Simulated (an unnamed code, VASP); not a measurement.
# Two plane-wave programs on TiTeS

Contents of POSCAR:

```
TiTeS
1.0
    3.5560069766      0.0000000000      0.0000000000
   -1.7780034883      3.0795923778      0.0000000000
    0.0000000000      0.0000000000     31.0788248008
Ti S Te
1 1 1
Direct
    0.3333333333      0.6666666667      0.2965205611
    0.6666666667      0.3333333333      0.3378527626
    0.6666666667      0.3333333333      0.2343853945
```

INCAR.step1

```
SYSTEM = TiTeS
PREC     = Accurate       ! precision mode
ENCUT    = 440            ! plane-wave cutoff, eV
EDIFF    = 1E-5           ! SCF threshold, eV
ISMEAR   = 0              ! smearing method
SIGMA    = 0.01           ! smearing width, eV
LREAL    = .FALSE.        ! projectors in reciprocal space
LASPH    = .TRUE.         ! aspherical terms in the spheres
NELM     = 120            ! most SCF steps
ALGO     = Normal         ! electronic algorithm
ISIF     = 2              ! what is computed and relaxed
LWAVE    = .TRUE.         ! write WAVECAR
LCHARG   = .FALSE.        ! write CHGCAR
LDIPOL   = .TRUE.       
IDIPOL   = 3            
DIPOL    = 0.5 0.5 0.290
NBANDS   = 19             ! bands
GGA      = PE             ! functional
GGA_COMPAT= .FALSE.      
NELMDL   = -8
```

The input INCAR.step2:

```
SYSTEM = TiTeS
PREC     = Accurate       ! precision mode
ENCUT    = 440            ! plane-wave cutoff, eV
EDIFF    = 1E-6           ! SCF threshold, eV
ISMEAR   = 0              ! smearing method
SIGMA    = 0.01           ! smearing width, eV
LREAL    = .FALSE.        ! projectors in reciprocal space
LASPH    = .TRUE.         ! aspherical terms in the spheres
NELM     = 120            ! most SCF steps
ALGO     = Normal         ! electronic algorithm
ISIF     = 2              ! what is computed and relaxed
LWAVE    = .FALSE.        ! write WAVECAR
LCHARG   = .FALSE.        ! write CHGCAR
LDIPOL   = .TRUE.       
IDIPOL   = 3            
DIPOL    = 0.5 0.5 0.290
METAGGA  = R2SCAN         ! meta-GGA
LHFCALC  = .TRUE.         ! exact exchange
AEXX     = 0.25           ! exact-exchange fraction
LMIXTAU  = .TRUE.       
PRECFOCK = Normal       
NBANDS   = 19             ! bands
ISTART   = 1            
GGA_COMPAT= .FALSE.
```

The input KPOINTS:

```
regular mesh
0
G
  6 6 1
  0 0 0
```

Input for the unnamed code:

```yaml
crystal:
  lattice:
    - [3.5560069766, 0.0, 0.0]
    - [-1.7780034883, 3.0795923778, 0.0]
    - [0.0, 0.0, 31.0788248008]
  atoms:
    - { symbol: Ti, position: [0.3333333333, 0.6666666667, 0.2965205611] }
    - { symbol: S, position: [0.6666666667, 0.3333333333, 0.3378527626] }
    - { symbol: Te, position: [0.6666666667, 0.3333333333, 0.2343853945] }
  periodic: [true, true, false]
kpoints:
  mp_grid: { grid: [6, 6, 1] }
  band_path:
    path:
      - [0.0, 0.0, 0.0]
      - [0.5, 0.0, 0.0]
      - [0.3333333333, 0.3333333333, 0.0]
      - [0.0, 0.411458, 0.0]
      - [0.4, 0.0, 0.0]
    npoints: 1
hamiltonian:
  xc: r2scan0
scf:
  occupations: { method: fixed }
  n_extra_bands: 4
output:
  forces: true
  stress: true
  eigenvalues: true
  write_density: true
  write_potential: true
  elf: true
  volumetric_format: npy
```

Alike in both runs: task single point; functional r2SCAN0; k mesh 6 × 6 × 1; no spin polarisation.

|  | VASP | unnamed code |
| --- | --- | --- |
| version | VASP 6.6.1 | unnamed code |
| potentials or method | VASP PAW PBE potentials, release 64 (Ti_sv, S, Te) | plane waves, PAW |
| plane-wave cutoff (eV) | 440 | 500 |
| occupations | gaussian, width 0.01 eV | fixed |
| valence electrons in the cell | 24 | 34 |

```tsv
	VASP	unnamed code	unnamed code less VASP
gap on the k mesh at the Fermi level (eV)	1.75	1.74	-0.011
rms of the force components (eV/Å)	0.225	0.212	-0.0123
```

VASP's potentials were made for PBE, not for r2SCAN0. Atom by atom the forces differ by 0.018 eV/Å (rms over components). VASP's potentials hold 24 valence electrons a cell and the unnamed code's 34, so a difference there can come from the potentials and not from the codes. The unnamed code's warnings: metallic iterate, stress exchange threshold loose, stress scf threshold loose, xc potential rough in thin density.

Spin-orbit coupling is off throughout.

How long it took:

|  | unnamed code | VASP |
| --- | --- | --- |
| wall time | 224 s | not given |
| run on | 4 threads | 1 core |
| processor | Arm Neoverse V2 | AMD EPYC 7R13 (Zen 3) |
| launch command | `dft run input.yaml --threads 4 --pin off --max-ram 5529MiB --backend cpu --events-out ev --progress --plain --runs-dir out` | `mpirun -np 1 vasp_std > vasp.out` |

Each run was timed once on a shared host, so it is rough. A run may also have computed things that aren't shown. The unnamed code was a development build. These times show the scale of the cost.
